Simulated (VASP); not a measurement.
A run of VASP 6.6.1 is set up as follows.

The input INCAR:

```
SYSTEM = SnO
PREC     = Accurate       ! precision mode
ENCUT    = 520            ! plane-wave cutoff, eV
EDIFF    = 1E-6           ! SCF threshold, eV
ISMEAR   = 0              ! smearing method
SIGMA    = 0.03           ! smearing width, eV
LREAL    = .False.        ! projectors in reciprocal space
LASPH    = .True.         ! aspherical terms in the spheres
NELM     = 100            ! most SCF steps
ALGO     = Normal         ! electronic algorithm
ISIF     = 2              ! what is computed and relaxed
LWAVE    = .False.        ! write WAVECAR
LCHARG   = .False.        ! write CHGCAR
GGA      = CA             ! functional
NBANDS   = 28             ! bands
```

Contents of KPOINTS:

```
Automatic mesh
0
Gamma
  10 10 8
  0 0 0
```

The input POSCAR:

```
SnO
1.0
    3.8020000000     -0.0380200000      0.0000000000
   -0.0380200000      3.8020000000      0.0000000000
    0.0000000000      0.0000000000      4.8360000000
Sn O
2 2
Direct
    0.0000000000      0.5000000000      0.2385000000
    0.5000000000      0.0000000000      0.7615000000
    0.0000000000      0.0000000000      0.0000000000
    0.5000000000      0.5000000000      0.0000000000
```

Potentials or basis: VASP PAW LDA potentials, release 64 (Sn_d, O).

Launch:

```console
$ cat potpaw_LDA.64/Sn_d/POTCAR potpaw_LDA.64/O/POTCAR > POTCAR
$ mpirun -np 1 vasp_std > vasp.out
```

Task: Estimate the largest force.

Result: 0.151 eV/Å.

Task: What does it give for the band gap on the k mesh?

Result: 0.05 eV (least direct gap 1.88 eV).

Task: What does it give for the pressure?

Result: -2.5 GPa.

Stress tensor (GPa, compression positive):
```
-2.57  1.68  0.00
 1.68 -2.57  0.00
 0.00  0.00 -2.43
```

Caveat: the cell differs from its parent crystal (strain -0.0200 x Voigt [0, 0, 0, 0, 0, 1]); semilocal functionals underestimate gaps, and a narrow one can read as zero; spin-orbit coupling is left out, which moves the levels of the heavy elements. A k mesh can miss the band edges.

The LDA single point behind this (4 atoms in its input) took 5.7 min of wall time on one MPI rank of Intel Xeon 8259CL. The host was shared with other jobs, which can slow a run.
